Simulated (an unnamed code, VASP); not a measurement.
## Two plane-wave programs on FeW3Se8

File INCAR:

```
SYSTEM = FeW3Se8
PREC = Accurate
ENCUT = 520
EDIFF = 1E-6
ISMEAR = 0
SIGMA = 0.05
LREAL = Auto
LASPH = .TRUE.
NELM = 150
ALGO = Normal
ISIF = 2
LWAVE = .FALSE.
LCHARG = .FALSE.
ISPIN = 2
MAGMOM = 2.95 -2.96 -0.07 -0.06 -0.07 0.07 0.07 0.06 0.06 0.07 0.07 0.02 -0.07 -0.06 -0.07 -0.02 0.07 0.07 0.07 0.02 -0.07 -0.06 -0.07 -0.02
LORBIT = 11
LMAXMIX = 4
LDAU = .TRUE.
LDAUTYPE = 2
LDAUL = 2 -1 -1
LDAUU = 4 0 0
LDAUJ = 0 0 0
LDAUPRINT = 1
GGA = PS
NBANDS = 120
LUSENCCL = .FALSE.
```

Contents of KPOINTS:

```
regular mesh
0
G
  3 3 2
  0 0 0
```

Contents of POSCAR:

```
FeW3Se8
1.0
    6.5799969000      0.0000000000      0.0000000000
   -3.2899985000      5.6984445000      0.0000000000
    0.0000000000      0.0000000000     12.9700000000
Fe W Se
2 6 16
Direct
    0.1692372192      0.3421101422      0.2497286309
    0.3350807218      0.1648384281      0.7496313223
    0.1659761925      0.8326171651      0.2497396291
    0.6646567471      0.3305759986      0.2497550485
    0.6652153227      0.8325629812      0.2497642327
    0.3329529094      0.6654213286      0.7496579791
    0.8339971795      0.1664718283      0.7496903644
    0.8340717168      0.6651235551      0.7496419673
    0.1684530634      0.3310372453      0.6229887147
    0.1673988872      0.8326193768      0.6223404954
    0.6666810468      0.3317610711      0.6223619150
    0.6671186974      0.8324331285      0.6215460384
    0.3301870967      0.1686105457      0.1233922688
    0.3344510351      0.6707143026      0.1215747954
    0.8352677514      0.1677255171      0.1229481443
    0.8317481591      0.6648446680      0.1216485608
    0.1683463486      0.3312803602      0.8764307298
    0.1673303351      0.8326187156      0.8769335440
    0.6665791997      0.3318532286      0.8769442831
    0.6670217941      0.8322601501      0.8777853668
    0.3299647560      0.1688404881      0.3760438635
    0.3344410268      0.6708420838      0.3779314257
    0.8353903413      0.1679210890      0.3765569990
    0.8318705069      0.6649110040      0.3778534753
```

Input for the unnamed code:

```yaml
crystal:
  lattice:
    - [6.5799969, 0.0, 0.0]
    - [-3.2899985, 5.6984445, 0.0]
    - [0.0, 0.0, 12.97]
  atoms:
    - { symbol: Fe, position: [0.1692372192, 0.3421101422, 0.2497286309], spin: 2.95 }
    - { symbol: W, position: [0.1659761925, 0.8326171651, 0.2497396291] }
    - { symbol: W, position: [0.6646567471, 0.3305759986, 0.2497550485] }
    - { symbol: W, position: [0.6652153227, 0.8325629812, 0.2497642327] }
    - { symbol: Fe, position: [0.3350807218, 0.1648384281, 0.7496313223], spin: -2.96 }
    - { symbol: W, position: [0.3329529094, 0.6654213286, 0.7496579791] }
    - { symbol: W, position: [0.8339971795, 0.1664718283, 0.7496903644] }
    - { symbol: W, position: [0.8340717168, 0.6651235551, 0.7496419673] }
    - { symbol: Se, position: [0.1684530634, 0.3310372453, 0.6229887147] }
    - { symbol: Se, position: [0.1673988872, 0.8326193768, 0.6223404954] }
    - { symbol: Se, position: [0.6666810468, 0.3317610711, 0.622361915] }
    - { symbol: Se, position: [0.6671186974, 0.8324331285, 0.6215460384] }
    - { symbol: Se, position: [0.3301870967, 0.1686105457, 0.1233922688] }
    - { symbol: Se, position: [0.3344510351, 0.6707143026, 0.1215747954] }
    - { symbol: Se, position: [0.8352677514, 0.1677255171, 0.1229481443] }
    - { symbol: Se, position: [0.8317481591, 0.664844668, 0.1216485608] }
    - { symbol: Se, position: [0.1683463486, 0.3312803602, 0.8764307298] }
    - { symbol: Se, position: [0.1673303351, 0.8326187156, 0.876933544] }
    - { symbol: Se, position: [0.6665791997, 0.3318532286, 0.8769442831] }
    - { symbol: Se, position: [0.6670217941, 0.8322601501, 0.8777853668] }
    - { symbol: Se, position: [0.329964756, 0.1688404881, 0.3760438635] }
    - { symbol: Se, position: [0.3344410268, 0.6708420838, 0.3779314257] }
    - { symbol: Se, position: [0.8353903413, 0.167921089, 0.376556999] }
    - { symbol: Se, position: [0.8318705069, 0.664911004, 0.3778534753] }
basis:
  ecutwfc: 420
  ecutrho_ratio: 4
kpoints:
  mp_grid: { grid: [3, 3, 2] }
hamiltonian:
  xc: pbesol
  hubbard:
    sites:
      - { site: 0, l: d, u_eff: 4.0, starting_ns: [{ spin: up, occupation_matrix: s0up }, { spin: down, occupation_matrix: s0down }] }
      - { site: 4, l: d, u_eff: 4.0, starting_ns: [{ spin: up, occupation_matrix: s4up }, { spin: down, occupation_matrix: s4down }] }
    occupation_matrices:
      s0up:
        matrix:
          - [0.97, 0.0, 0.0, 0.0, 0.0]
          - [0.0, 0.46344, 0.47395, 0.0, -0.00208]
          - [0.0, 0.47395, 0.52657, 0.0, 0.00195]
          - [0.0, 0.0, 0.0, 0.97, 0.0]
          - [0.0, -0.00208, 0.00195, 0.0, 0.96999]
      s0down:
        matrix:
          - [0.02, 0.0, 0.0, 0.0, 0.0]
          - [0.0, 0.02, 0.0, 0.0, 0.0]
          - [0.0, 0.0, 0.02, 0.0, 0.0]
          - [0.0, 0.0, 0.0, 0.02, 0.0]
          - [0.0, 0.0, 0.0, 0.0, 0.02]
      s4up:
        matrix:
          - [0.02, 0.0, 0.0, 0.0, 0.0]
          - [0.0, 0.02, 0.0, 0.0, 0.0]
          - [0.0, 0.0, 0.02, 0.0, 0.0]
          - [0.0, 0.0, 0.0, 0.02, 0.0]
          - [0.0, 0.0, 0.0, 0.0, 0.02]
      s4down:
        matrix:
          - [0.97, 0.0, 0.0, 0.0, 0.0]
          - [0.0, 0.03682, 0.12524, 0.00188, -0.00188]
          - [0.0, 0.12524, 0.95319, -0.00025, 0.00025]
          - [0.0, 0.00188, -0.00025, 0.97, 0.0]
          - [0.0, -0.00188, 0.00025, 0.0, 0.97]
    ns_hold: { iters: 8 }
scf:
  occupations: { method: gaussian, width: 0.05 }
  lower_state_search: "off"
  max_iter: 150
output:
  forces: true
  stress: true
  eigenvalues: true
  populations: true
  hubbard: { sites: [{ site: 0, l: d }, { site: 4, l: d }] }
magnetization:
  spin_polarized: true
  spin_locking: { lock_spins: true, n_iters: 12 }
```

Alike in both runs: task single point; functional PBEsol; k mesh 3 × 3 × 2; occupations gaussian, width 0.05 eV; collinear spin; Hubbard terms Fe d U = 4.0 eV.

```csv
,VASP,unnamed code
version,VASP 6.6.1,unnamed code
potentials or method,"VASP PAW PBE potentials, release 64 (Fe, W_sv, Se)","scalar-relativistic, plane waves, PAW"
plane-wave cutoff (eV),520,420
valence electrons in the cell,196,372
```

The unnamed code gave:

* gap on the k mesh at the Fermi level (eV): 0.26
* least direct gap on the mesh (eV): 0.26
* pressure (GPa): 0.1
* rms of the force components (eV/Å): 0.010
* net moment per atom (μB): 0.00
* size of the moment on the site where the two differ most (μB): 2.95

Q: What did VASP give for the same quantities?

A: gap on the k mesh at the Fermi level (eV): 0.19; least direct gap on the mesh (eV): 0.19; pressure (GPa): 0.3; rms of the force components (eV/Å): 0.049; net moment per atom (μB): 0.00; size of the moment on the site where the two differ most (μB): 3.16.

VASP's potentials were made for PBE, not for PBEsol. Site moments also hang on the region over which each program counts them. The programs project onto different local orbitals, so the same U acts differently, and such runs can settle in different states. VASP's potentials hold 196 valence electrons a cell and the unnamed code's 372, so a difference there can come from the potentials and not from the codes. The unnamed code's warnings: specified occupation not kept, stress scf threshold loose.

Spin-orbit coupling is off throughout.

How long it took:

|  | unnamed code | VASP |
| --- | --- | --- |
| wall time | 225 s | not given |
| run on | 8 threads | 1 MPI rank |
| processor | Arm Neoverse V1 | AMD EPYC 7R13 (Zen 3) |
| GPUs | none | 1 NVIDIA H100 GPU |
| launch command | `dft run input.yaml --threads 8 --pin off --max-ram 20480MiB --backend cpu --events-out ev --progress --plain --runs-dir out` | `mpirun -np 1 vasp_std > vasp.out` |

Each time is that of a single run on a shared host, so it is rough. A run may also have computed things that aren't shown. The unnamed code was a development build.
